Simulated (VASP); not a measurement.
Wanted: the native input for a VASP 6.6.1 run.

```yaml
Task: single point
Functional: LDA
Potentials_or_basis: VASP PAW LDA potentials, release 64 (Al, N)
Cutoff: 600 eV
k_mesh: 9 × 9 × 4
Occupations: gaussian, width 0.01 eV
Spin: no spin polarisation
Dipole_correction: no
Further_INCAR_settings: ALGO = Normal; EDIFF = 1e-06; NBANDS = 16
```

The structure of AlN lies in POSCAR:

```
AlN
1.0
    3.0577387489      0.0000000000      0.0000000000
   -1.5288693745      2.6480794347      0.0000000000
    0.0000000000      0.0000000000      4.8936679197
Al N
2 2
Direct
    0.3333333333      0.6666666667     -0.0000856700
    0.6666666667      0.3333333333      0.4999143300
    0.3333333333      0.6666666667      0.3820856700
    0.6666666667      0.3333333333      0.8820856700
```

The input as run:

INCAR

```
PREC     = Accurate       # precision mode
ENCUT    = 600            # plane-wave cutoff, eV
EDIFF    = 1E-6           # SCF threshold, eV
ISMEAR   = 0              # smearing method
SIGMA    = 0.01           # smearing width, eV
LREAL    = False          # projectors in reciprocal space
LASPH    = True           # aspherical terms in the spheres
NELM     = 120            # most SCF steps
ALGO     = Normal         # electronic algorithm
ISIF     = 2              # what is computed and relaxed
LWAVE    = False          # write WAVECAR
LCHARG   = False          # write CHGCAR
GGA      = CA             # functional
NBANDS   = 16             # bands
GGA_COMPAT= False
```

KPOINTS

```
regular mesh
0
Gamma
  9 9 4
```

Potentials or basis: VASP PAW LDA potentials, release 64 (Al, N).

The run is started by

```console
$ cat potpaw_LDA.64/Al/POTCAR potpaw_LDA.64/N/POTCAR > POTCAR
$ mpirun -np 1 vasp_std > vasp.out
```

Results of the run:

```
Pressure               : 7.4 GPa
Band gap on the k mesh : 4.69 eV
```

Caveat: the cell stands under pressure.

Wall time 13 s on 1 thread of Intel(R) Xeon(R) Processor (Emerald Rapids), on a shared host, peak memory 0.15 GiB.
